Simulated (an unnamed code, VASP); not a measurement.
# RbH2 in VASP and in the unnamed code

The input INCAR:

```
PREC = Accurate
ENCUT = 600
EDIFF = 1E-7
ISMEAR = 0
SIGMA = 0.1
LREAL = F
LASPH = T
NELM = 100
ALGO = Normal
ISIF = 3
LWAVE = F
LCHARG = F
GGA = PE
IBRION = 2
NSW = 90
EDIFFG = -0.04
```

KPOINTS

```
Automatic mesh
0
Gamma
  4 4 4
```

File POSCAR:

```
RbH2
1.0
    4.5839866600      0.0000000000      0.0000000000
    0.0000000000      4.5839866600      0.0000000000
    0.0000000000      0.0000000000      4.7703265400
Rb H
2 4
Direct
    0.0000000000      0.0000000000      0.0000000000
    0.5000000000      0.5000000000      0.5000000000
    0.4298980200      0.5701019800      0.0000000000
    0.5701019800      0.4298980200      0.0000000000
    0.9298980200      0.9298980200      0.5000000000
    0.0701019800      0.0701019800      0.5000000000
```

Input for the unnamed code:

```yaml
crystal:
  lattice:
    - [4.58398666, 0.0, 0.0]
    - [0.0, 4.58398666, 0.0]
    - [0.0, 0.0, 4.77032654]
  atoms:
    - { symbol: Rb, position: [0.0, 0.0, 0.0] }
    - { symbol: Rb, position: [0.5, 0.5, 0.5] }
    - { symbol: H, position: [0.42989802, 0.57010198, 0.0] }
    - { symbol: H, position: [0.57010198, 0.42989802, 0.0] }
    - { symbol: H, position: [0.92989802, 0.92989802, 0.5] }
    - { symbol: H, position: [0.07010198, 0.07010198, 0.5] }
basis:
  ecutwfc: 420
kpoints:
  mp_grid: { grid: [4, 4, 4] }
hamiltonian:
  xc: pbe
scf:
  occupations: { method: gaussian, width: 0.1 }
  lower_state_search: "off"
output:
  forces: true
  stress: true
  eigenvalues: true
relax:
  adjacent_minimum: "off"
  f_tol: 0.04
  max_steps: 70
  cell: { stress_tol: 0.4 }
```

Alike in both runs: task relaxation of cell and atoms; functional PBE; k mesh 4 × 4 × 4; occupations gaussian, width 0.1 eV; no spin polarisation.

|  | VASP | unnamed code |
| --- | --- | --- |
| version | VASP 6.6.1 | unnamed code |
| potentials or method | VASP PAW PBE potentials, release 64 (Rb_sv, H), cutoff 600 eV | scalar-relativistic, plane waves, PAW |
| valence electrons in the cell | 22 | 22 |

VASP gave:

```
gap on the k mesh at the Fermi level, each at its own relaxed structure (eV) : none
relaxed volume (Å³/atom)                                                     : 37.02
relaxed cell length with the largest relative difference (Å)                 : 6.633
```

Q: Estimate the unnamed code's values.

A: gap on the k mesh at the Fermi level, each at its own relaxed structure (eV): none; relaxed volume (Å³/atom): 40.87; relaxed cell length with the largest relative difference (Å): 6.946.

A gap of «none» marks a metal or a gap that the smearing closes. One of these differences is far larger than is usual between the two programs; its cause wasn't traced.

Noted on VASP's run: the volume moved by over 15 %.

Run times:

- unnamed code: 66 s of wall time on 1 thread of an AMD EPYC (Zen 3), started by `dft run input.yaml --threads 1 --pin off --max-ram 2560MiB --backend cpu --events-out ev --progress --plain --runs-dir out`.

Each run was timed once on a shared host, so it is rough. The unnamed code's time covers its whole relaxation, of 14 steps. The unnamed code was a development build. These times show the scale of the cost.
